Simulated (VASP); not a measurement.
Set up this calculation in VASP 6.6.1, as the native input.

```
Task                   : single point
Functional             : PBEsol
Potentials or basis    : VASP PAW PBE potentials, release 64 (Zr_sv, S)
Cutoff                 : 500 eV
k mesh                 : 10 × 10 × 10
Occupations            : fermi-dirac, width 0.1 eV
Spin                   : non-collinear spin, zero start, spin-orbit coupling
Starting moments       : [[0.0, 0.0, 0.0], [0.0, 0.0, 0.0]] μB
Dipole correction      : no
Further INCAR settings : ALGO = Normal; EDIFF = 1e-06; NBANDS = 30
```

The structure of ZrS lies in POSCAR:

```
ZrS
1.0
    0.0000000000      2.6250000000      2.6250000000
    2.6250000000      0.0000000000      2.6250000000
    2.6250000000      2.6250000000      0.0000000000
Zr S
1 1
Direct
    0.0000000000      0.0000000000      0.0000000000
    0.5000000000      0.5000000000      0.5000000000
```

The input as run:

INCAR

```
  PREC = Accurate
  ENCUT = 500
  EDIFF = 1E-6
  ISMEAR = -1
  SIGMA = 0.1
  LREAL = F
  LASPH = T
  NELM = 200
  ALGO = Normal
  ISIF = 2
  LWAVE = F
  LCHARG = F
  LNONCOLLINEAR = T
  MAGMOM = 0 0 0 0 0 0
  LORBIT = 11
  LSORBIT = T
  GGA_COMPAT = F
  LORBMOM = T
  LMAXMIX = 4
  GGA = PS
  NBANDS = 30
```

KPOINTS

```
regular mesh
0
Gamma
  10 10 10
```

Potentials or basis: VASP PAW PBE potentials, release 64 (Zr_sv, S).

Run with:

```console
$ cat potpaw_PBE.64/Zr_sv/POTCAR potpaw_PBE.64/S/POTCAR > POTCAR
$ mpirun -np 1 vasp_ncl > vasp.out
```

Results of the run:

```json
{
  "Pressure": "-6.2 GPa",
  "Net moment": "0.00 μB per cell",
  "Valence electrons inside the program's atomic spheres": "Zr 9.81; S 3.73"
}
```

Caveat: the cell stands under tension; the PAW data sets were made with another functional, which shifts forces and pressure a little.

Run time: 110 s on 1 thread of Intel Xeon 8481C (shared host), peak memory 0.28 GiB.
